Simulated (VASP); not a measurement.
# Ti3Nb (Pm-3m) in VASP: single point with LDA

Aim: the single point of Ti3Nb with LDA.

Program: VASP 6.6.1. These are calculated values, not measurements. Logs are shortened: lines on timing, memory, paths and dates and some standing lists are left out, and cuts for length are marked.

## Step 1: The cell of the first run

Symmetry: Pm-3m, No. 221, cubic system. Conventional cell: a = 4.133 Å, b = 4.133 Å, c = 4.133 Å, α = 90.00°, β = 90.00°, γ = 90.00°. Ti (site symmetry 4/mmm) has 8 Ti at 2.92 Å and 4 Nb at 2.92 Å within 3.8 Å. Nb (site symmetry m-3m) has 12 Ti at 2.92 Å within 3.8 Å.

## Step 2: Single point, LDA

INCAR reads:

```
SYSTEM = Ti3Nb
PREC = Accurate ; ENCUT = 500
EDIFF = 1E-6 ; ISMEAR = 0
SIGMA = 0.1 ; LREAL = .FALSE.
LASPH = .TRUE. ; NELM = 120
ALGO = Normal ; ISIF = 2
LWAVE = .FALSE. ; LCHARG = .TRUE.
LELF = .TRUE. ; LVHAR = .TRUE.
NBANDS = 32 ; GGA_COMPAT = .FALSE.
```

KPOINTS reads:

```
Automatic mesh
0
G
  4 4 4
  0 0 0
```

POSCAR reads:

```
Ti3Nb
1.0
    4.1334330000      0.0000000000      0.0000000000
    0.0000000000      4.1334330000      0.0000000000
    0.0000000000      0.0000000000      4.1334330000
Ti Nb
3 1
Direct
    0.0000000000      0.5000000000      0.5000000000
    0.5000000000      0.0000000000      0.5000000000
    0.5000000000      0.5000000000      0.0000000000
    0.0000000000      0.0000000000      0.0000000000
```

Potentials or basis: VASP PAW LDA potentials, release 64 (Ti_sv, Nb_sv).

Launch:

```sh
> cat potpaw_LDA.64/Ti_sv/POTCAR potpaw_LDA.64/Nb_sv/POTCAR > POTCAR
> mpirun -np 1 vasp_std > vasp.out
```

OUTCAR:

```text
SYSTEM = Ti3Nb
   PREC = Accurate
   ENCUT = 500
   EDIFF = 1E-6
   ISMEAR = 0
   LREAL = .FALSE.
   LASPH = .TRUE.
   NELM = 120
   ISIF = 2

 ion  position               nearest neighbor table
   1  0.000  0.500  0.500-   4 2.92   4 2.92   4 2.92   4 2.92
   2  0.500  0.000  0.500-   4 2.92   4 2.92   4 2.92   4 2.92
   3  0.500  0.500  0.000-   4 2.92   4 2.92   4 2.92   4 2.92
   4  0.000  0.000  0.000-   1 2.92   2 2.92   3 2.92   1 2.92   2 2.92   1 2.92   3 2.92   1 2.92
                             2 2.92   3 2.92   2 2.92   3 2.92

  LATTYP: Found a simple cubic cell.
 ALAT       =     4.1334330000

  Lattice vectors:

 A1 = (   4.1334330000,   0.0000000000,   0.0000000000)
 A2 = (   0.0000000000,   4.1334330000,   0.0000000000)
 A3 = (   0.0000000000,   0.0000000000,   4.1334330000)

Analysis of symmetry for initial positions (statically):
=====================================================================
 Subroutine PRICEL returns:
 Original cell was already a primitive cell.

 Routine SETGRP: Setting up the symmetry group for a
 simple cubic supercell.

 Subroutine GETGRP returns: Found 48 space group operations
 (whereof 48 operations were pure point group operations)
 out of a pool of 48 trial point group operations.

The static configuration has the point symmetry O_h .

Analysis of symmetry for dynamics (positions and initial velocities):
=====================================================================
 Subroutine PRICEL returns:
 Original cell was already a primitive cell.

 Routine SETGRP: Setting up the symmetry group for a
 simple cubic supercell.

 Subroutine GETGRP returns: Found 48 space group operations
 (whereof 48 operations were pure point group operations)
 out of a pool of 48 trial point group operations.

The dynamic configuration has the point symmetry O_h .

 Subroutine INISYM returns: Found 48 space group operations
 (whereof 48 operations are pure point group operations),
 and found     1 'primitive' translations

----------------------------------------------------------------------------------------

                                     Primitive cell

  volume of cell :      70.6208

  direct lattice vectors                    reciprocal lattice vectors
     4.133433000  0.000000000  0.000000000     0.241929650  0.000000000  0.000000000
     0.000000000  4.133433000  0.000000000     0.000000000  0.241929650  0.000000000
     0.000000000  0.000000000  4.133433000     0.000000000  0.000000000  0.241929650

  length of vectors
     4.133433000  4.133433000  4.133433000     0.241929650  0.241929650  0.241929650

  position of ions in fractional coordinates (direct lattice)
     0.000000000  0.500000000  0.500000000
     0.500000000  0.000000000  0.500000000
     0.500000000  0.500000000  0.000000000
     0.000000000  0.000000000  0.000000000

  ion indices of the primitive-cell ions
   primitive index   ion index
                 1           1
                 2           2
                 3           3
                 4           4

----------------------------------------------------------------------------------------

 KPOINTS: Automatic mesh

Automatic generation of k-mesh.
 Grid dimensions read from file:
 generate k-points for:    4    4    4

 Generating k-lattice:

  Cartesian coordinates                     Fractional coordinates (reciprocal lattice)
     0.060482413  0.000000000  0.000000000     0.250000000  0.000000000  0.000000000
     0.000000000  0.060482413  0.000000000     0.000000000  0.250000000  0.000000000
     0.000000000  0.000000000  0.060482413     0.000000000  0.000000000  0.250000000

  Length of vectors
     0.060482413  0.060482413  0.060482413

  Shift w.r.t. Gamma in fractional coordinates (k-lattice)
     0.000000000  0.000000000  0.000000000

 Subroutine IBZKPT returns following result:
 ===========================================

 Found     10 irreducible k-points:

 Following reciprocal coordinates:
            Coordinates               Weight
  0.000000  0.000000  0.000000      1.000000
  0.250000  0.000000  0.000000      6.000000
  0.500000  0.000000  0.000000      3.000000
  0.250000  0.250000  0.000000     12.000000
  0.500000  0.250000  0.000000     12.000000
  0.500000  0.500000  0.000000      3.000000
  0.250000  0.250000  0.250000      8.000000
  0.500000  0.250000  0.250000     12.000000
  0.500000  0.500000  0.250000      6.000000
  0.500000  0.500000  0.500000      1.000000
   k-points           NKPTS =     10   k-points in BZ     NKDIM =     10   number of bands    NBANDS=     32
   number of dos      NEDOS =    301   number of ions     NIONS =      4
   total plane-waves  NPLWV =  27000
   dimension x,y,z NGX =    30 NGY =   30 NGZ =   30
   dimension x,y,z NGXF=    60 NGYF=   60 NGZF=   60
   ions per type =               3   1
   NGX,Y,Z   is equivalent  to a cutoff of  12.07, 12.07, 12.07 a.u.
   NGXF,Y,Z  is equivalent  to a cutoff of  24.13, 24.13, 24.13 a.u.
 SYSTEM =  Ti3Nb
   PREC   = accura    normal or accurate (medium, high low for compatibility)
   ISTART =      0    job   : 0-new  1-cont  2-samecut
   ICHARG =      2    charge: 1-file 2-atom 10-const
   ISPIN  =      1    spin polarized calculation?
   LNONCOLLINEAR =      F non collinear calculations
   LSORBIT =      F    spin-orbit coupling
   LASPH  =      T    aspherical Exc in radial PAW
   ENCUT  =  500.0 eV  36.75 Ry    6.06 a.u.   7.54  7.54  7.54*2*pi/ulx,y,z
   NELM   =    120;   NELMIN=  2; NELMDL= -5     # of ELM steps
   EDIFF  = 0.1E-05   stopping-criterion for ELM
   LREAL  =      F    real-space projection
   EDIFFG = 0.1E-04   stopping-criterion for IOM
   NSW    =      0    number of steps for IOM
   IBRION =     -1    ionic relax: 0-MD 1-quasi-New 2-CG
   NFREE  =      0    steps in history (QN), initial steepest desc. (CG)
   ISIF   =      2    stress and relaxation
   ISYM   =      2    0-nonsym 1-usesym 2-fastsym
   POTIM  = 0.5000    time-step for ionic-motion
   TEBEG  =    0.0;   TEEND  =   0.0 temperature during run
   PSTRESS=    0.0 pullay stress
   NELECT =      49.0000    total number of electrons
   NUPDOWN=      -1.0000    fix difference up-down
   EMIN   =  10.00;   EMAX   =-10.00  energy-range for DOS
   EFERMI =   0.00;   METHOD = LEGACY
   ISMEAR =     0;   SIGMA  =   0.10  broadening in eV -4-tet -1-fermi 0-gaus
   EFERMI_NEDOS =   21; number of points for ismear=-14 and -15
   IALGO  =     38    algorithm
   IMIX   =      4    mixing-type and parameters
     AMIX     =   0.40;   BMIX     =  1.00
     AMIX_MAG =   1.60;   BMIX_MAG =  1.00
  volume/ion in A,a.u.               =      17.66       119.14
  Fermi-wavevector in a.u.,A,eV,Ry     =   1.449314  2.738807 28.579206  2.100512
  Thomas-Fermi vector in A             =   2.567055
   LORBIT       =      0    0 simple, 1 ext, 2 COOP (PROOUT), +10 PAW based schemes
   GGA     = CA    functional components
   LHFCALC =     F    Hartree Fock is set to
   AEXX    =    0.0000 exact exchange contribution
   IVDW    =     0    specifies the selected vdW correction
   LEPSILON=     F    determine dielectric tensor
   LRPA    =     F    only Hartree local field effects (RPA)
 non-spin polarized calculation
 Gauss-broadening in eV      SIGMA  =   0.10
  energy-cutoff  :      500.00
  volume of cell :       70.62
 maximum number of plane-waves:      1856
   NGX = 15   NGY = 15   NGZ = 15

 number of electron      49.0000026 magnetization

 Free energy of the ion-electron system (eV)
  ---------------------------------------------------
  ext. energy  EPLUGINS =         0.00000000
  ---------------------------------------------------
  free energy    TOTEN  =       -36.46612497 eV

  energy without entropy =      -36.43855266  energy(sigma->0) =      -36.45233882

 E-fermi :   8.7701     XC(G=0): -11.9976

 val. band max:        8.7675582975   @ k =   0.5000   0.5000   0.2500
 cond. band min:       8.9322336001   @ k =   0.2500   0.0000   0.0000
 fundamental gap:      0.1646753026
 Fermi energy:         8.7701341606

 k-point     1 :       0.0000    0.0000    0.0000
  band No.  band energies     occupation
      1     -47.2862      2.00000
      2     -47.1607      2.00000
      3     -47.1607      2.00000
      4     -45.3802      2.00000
      5     -24.1045      2.00000
      6     -24.1045      2.00000
[... 24 lines left out ...]
     31      11.8442      0.00000
     32      12.1563      0.00000

 k-point     2 :       0.2500    0.0000    0.0000
  band No.  band energies     occupation
      1     -47.2692      2.00000
      2     -47.1763      2.00000
      3     -47.1605      2.00000
      4     -45.3818      2.00000
      5     -24.0604      2.00000
      6     -24.0604      2.00000
[... 24 lines left out ...]
     31      11.3296      0.00000
     32      11.5616      0.00000

 k-point     3 :       0.5000    0.0000    0.0000
  band No.  band energies     occupation
      1     -47.2414      2.00000
      2     -47.2026      2.00000
      3     -47.1603      2.00000
      4     -45.3834      2.00000
      5     -23.9938      2.00000
      6     -23.9938      2.00000
[... 24 lines left out ...]
     31      10.6750      0.00000
     32      10.7750      0.00000

 k-point     4 :       0.2500    0.2500    0.0000
  band No.  band energies     occupation
      1     -47.2544      2.00000
      2     -47.1807      2.00000
      3     -47.1693      2.00000
      4     -45.3829      2.00000
      5     -24.0653      2.00000
      6     -24.0175      2.00000
[... 24 lines left out ...]
     31      11.2281      0.00000
     32      11.3523      0.00000

 k-point     5 :       0.5000    0.2500    0.0000
  band No.  band energies     occupation
      1     -47.2293      2.00000
      2     -47.2015      2.00000
      3     -47.1720      2.00000
      4     -45.3841      2.00000
      5     -24.0162      2.00000
      6     -23.9947      2.00000
[... 24 lines left out ...]
     31      10.6812      0.00000
     32      10.6881      0.00000

 k-point     6 :       0.5000    0.5000    0.0000
  band No.  band energies     occupation
      1     -47.2005      2.00000
      2     -47.2005      2.00000
      3     -47.2005      2.00000
      4     -45.3847      2.00000
      5     -24.0464      2.00000
      6     -24.0313      2.00000
[... 24 lines left out ...]
     31      10.3170      0.00000
     32      10.3170      0.00000

 k-point     7 :       0.2500    0.2500    0.2500
  band No.  band energies     occupation
      1     -47.2423      2.00000
      2     -47.1804      2.00000
      3     -47.1804      2.00000
      4     -45.3835      2.00000
      5     -24.1078      2.00000
      6     -23.9957      2.00000
[... 24 lines left out ...]
     31      10.6491      0.00000
     32      10.6491      0.00000

 k-point     8 :       0.5000    0.2500    0.2500
  band No.  band energies     occupation
      1     -47.2207      2.00000
      2     -47.2009      2.00000
      3     -47.1802      2.00000
      4     -45.3841      2.00000
      5     -24.1078      2.00000
      6     -24.0192      2.00000
[... 24 lines left out ...]
     31      10.1957      0.00000
     32      10.2155      0.00000

 k-point     9 :       0.5000    0.5000    0.2500
  band No.  band energies     occupation
      1     -47.2003      2.00000
      2     -47.2003      2.00000
      3     -47.2002      2.00000
      4     -45.3841      2.00000
      5     -24.1455      2.00000
      6     -24.0757      2.00000
[... 24 lines left out ...]
     31       9.6964      0.00000
     32       9.7106      0.00000

 k-point    10 :       0.5000    0.5000    0.5000
  band No.  band energies     occupation
      1     -47.2001      2.00000
      2     -47.2001      2.00000
      3     -47.2001      2.00000
      4     -45.3836      2.00000
      5     -24.2171      2.00000
      6     -24.1044      2.00000
[... 24 lines left out ...]
     31       9.7802      0.00000
     32       9.7802      0.00000

------------------------ aborting loop because EDIFF is reached ----------------------------------------

  FORCE on cell =-STRESS in cart. coord.  units (eV):
  Direction    XX          YY          ZZ          XY          YZ          ZX
  --------------------------------------------------------------------------------------
  -------------------------------------------------------------------------------------
  Total       -4.1917817     -4.1917817     -4.1917817     -0.0000000      0.0000000     -0.0000000
  in kB      -95.0991279    -95.0991279    -95.0991279     -0.0000000      0.0000000     -0.0000000
  external PRESSURE =     -95.0991279 kB  Pullay stress =       0.0000000 kB

 VOLUME and BASIS-vectors are now :
 -----------------------------------------------------------------------------
  energy-cutoff  :      500.00
  volume of cell :       70.62
      direct lattice vectors                 reciprocal lattice vectors
     4.133433000  0.000000000  0.000000000     0.241929650  0.000000000  0.000000000
     0.000000000  4.133433000  0.000000000     0.000000000  0.241929650  0.000000000
     0.000000000  0.000000000  4.133433000     0.000000000  0.000000000  0.241929650

 POSITION                                       TOTAL-FORCE (eV/Angst)
 -----------------------------------------------------------------------------------
      0.00000      2.06672      2.06672         0.000000      0.000000      0.000000
      2.06672      0.00000      2.06672         0.000000      0.000000      0.000000
      2.06672      2.06672      0.00000         0.000000      0.000000      0.000000
      0.00000      0.00000      0.00000         0.000000      0.000000      0.000000
 -----------------------------------------------------------------------------------
    total drift:                                0.000000      0.000000     -0.000000

  FREE ENERGIE OF THE ION-ELECTRON SYSTEM (eV)
  ---------------------------------------------------
  free  energy   TOTEN  =       -36.4661249698 eV

  energy  without entropy=      -36.4385526627  energy(sigma->0) =      -36.45233882
```

Wall time 37 s (1 thread of Intel Xeon 8481C, shared host); peak memory 0.15 GiB.

What came out:

| Item | Value |
| --- | --- |
| Free energy | -36.4661 eV |
| Pressure | -9.5 GPa |
| Band gap on the k mesh | zero (an odd number of electrons rules out a gap without spin polarisation) |

Caveat: the k points lie up to 0.38 Å⁻¹ apart, too coarse for converged energies and pressures of a metal.

The gap in the log of VASP goes by the Fermi energy; the results here count the filled bands.